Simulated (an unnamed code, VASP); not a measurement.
One calculation of Ta, two programs

```xyz
16
Lattice="2.8743 0.0000 0.0000 0.0000 4.6937 0.0000 0.0000 0.0000 22.1649" Properties=species:S:1:pos:R:3 pbc="T T T"
Ta   -0.1545    0.0000    0.0000
Ta    0.9662    2.3468    1.4300
Ta    1.8849    0.0000    2.7876
Ta    2.8466    2.3468    4.1579
Ta    0.9581    0.0000    5.5412
Ta    1.9439    2.3468    6.9246
Ta    2.9056    0.0000    8.2949
Ta    0.9500    2.3468    9.6525
Ta    2.0707    0.0000   11.0825
Ta    0.9500    2.3468   12.5125
Ta    2.9056    0.0000   13.8700
Ta    1.9439    2.3468   15.2403
Ta    0.9581    0.0000   16.6237
Ta    2.8466    2.3468   18.0071
Ta    1.8849    0.0000   19.3774
Ta    0.9662    2.3468   20.7349
```

Alike in both runs: functional PBE; k mesh 8 × 5 × 2; occupations methfessel-paxton of order 1, width 0.1 eV; no spin polarisation.

The unnamed code relaxed the structure, and its values are those at the end. VASP's run is a single point on that final structure, the one shown.

```csv
,VASP,unnamed code
version,VASP 6.6.1,unnamed code
potentials or method,"VASP PAW PBE potentials, release 64 (Ta_pv), cutoff 400 eV","scalar-relativistic, plane waves, PAW"
valence electrons in the cell,176,208
```

VASP gave:

```
gap on the k mesh at the Fermi level (eV) : none
rms of the force components (eV/Å)        : 0.004
```

Problem. What did the unnamed code give for the same quantities?

Solution. gap on the k mesh at the Fermi level (eV): none; rms of the force components (eV/Å): 0.003.

A gap of «none» marks a metal or a gap that the smearing closes. VASP's potentials hold 176 valence electrons a cell and the unnamed code's 208, so a difference there can come from the potentials and not from the codes. The unnamed code's warnings: structure snapped to symmetry.

Neither program's run includes spin-orbit coupling.

How long it took:

|  | unnamed code | VASP |
| --- | --- | --- |
| wall time | 77 s | not given |
| run on | 4 threads | 1 core |
| processor | Intel Xeon Platinum 8259CL (Skylake/Cascade Lake) | Intel Xeon Platinum 8259CL (Skylake/Cascade Lake) |
| launch command | `dft run input.yaml --threads 4 --pin off --max-ram 10240MiB --backend cpu --events-out ev --progress --plain --runs-dir out` | `mpirun -np 1 vasp_std > vasp.out` |

Each time is that of a single run on a host shared with other jobs, which can slow it. The unnamed code's time covers its whole relaxation, of 5 steps. The unnamed code was a development build.
